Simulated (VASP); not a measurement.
Write the native input for VASP 6.6.1 that does the following.

| Item | Value |
| --- | --- |
| Task | relaxation of the atoms |
| Functional | LDA |
| Potentials or basis | VASP PAW LDA potentials, release 64 (Au, Mg, In_d) |
| Cutoff | 520 eV |
| k mesh | 6 × 6 × 6 |
| Occupations | methfessel-paxton, width 0.0811 eV |
| Spin | no spin polarisation |
| Dipole correction | no |
| Further INCAR settings | ALGO = Normal; EDIFF = 1e-06; IBRION = 2; EDIFFG = -0.03; NSW = 80 |

The structure of MgInAu4 lies in POSCAR:

```
MgInAu4
1.0
    0.0000000000      3.8209400000      3.8209400000
    3.8209400000      0.0000000000      3.8209400000
    3.8209400000      3.8209400000      0.0000000000
Au Mg In
4 1 1
Direct
    0.6250000000      0.6250000000      0.6250000000
    0.1250000000      0.6250000000      0.6250000000
    0.6250000000      0.6250000000      0.1250000000
    0.6250000000      0.1250000000      0.6250000000
    0.0000000000      0.0000000000      0.0000000000
    0.2500000000      0.2500000000      0.2500000000
```

One way to write it, as run:

INCAR

```
PREC     = Accurate       # precision mode
ENCUT    = 520            # plane-wave cutoff, eV
EDIFF    = 1E-6           # SCF threshold, eV
ISMEAR   = 1              # smearing method
SIGMA    = 0.0811         # smearing width, eV
LREAL    = False          # projectors in reciprocal space
LASPH    = True           # aspherical terms in the spheres
NELM     = 60             # most SCF steps
ALGO     = Normal         # electronic algorithm
ISIF     = 2              # what is computed and relaxed
LWAVE    = False          # write WAVECAR
LCHARG   = False          # write CHGCAR
GGA      = CA             # functional
IBRION   = 2              # ionic algorithm
NSW      = 80             # ionic steps
EDIFFG   = -0.03          # ionic threshold
```

KPOINTS

```
regular mesh
0
Gamma
  6 6 6
```

Potentials or basis: VASP PAW LDA potentials, release 64 (Au, Mg, In_d).

Command:

```bash
$ cat potpaw_LDA.64/Au/POTCAR potpaw_LDA.64/Mg/POTCAR potpaw_LDA.64/In_d/POTCAR > POTCAR
$ mpirun -np 1 vasp_std > vasp.out
```

It gave:

| Quantity | Value |
| --- | --- |
| Energy gained by relaxing | 0.1 meV/atom |
| Ionic steps | 3 |
| Pressure after relaxing | 0.9 GPa |
| Band gap on the k mesh | zero (an odd number of electrons rules out a gap without spin polarisation) |

Caveat: spin-orbit coupling is left out, which moves the levels of the heavy elements.

Wall time 2.6 min on 1 thread of Intel Xeon 8481C (shared host), peak memory 0.24 GiB.
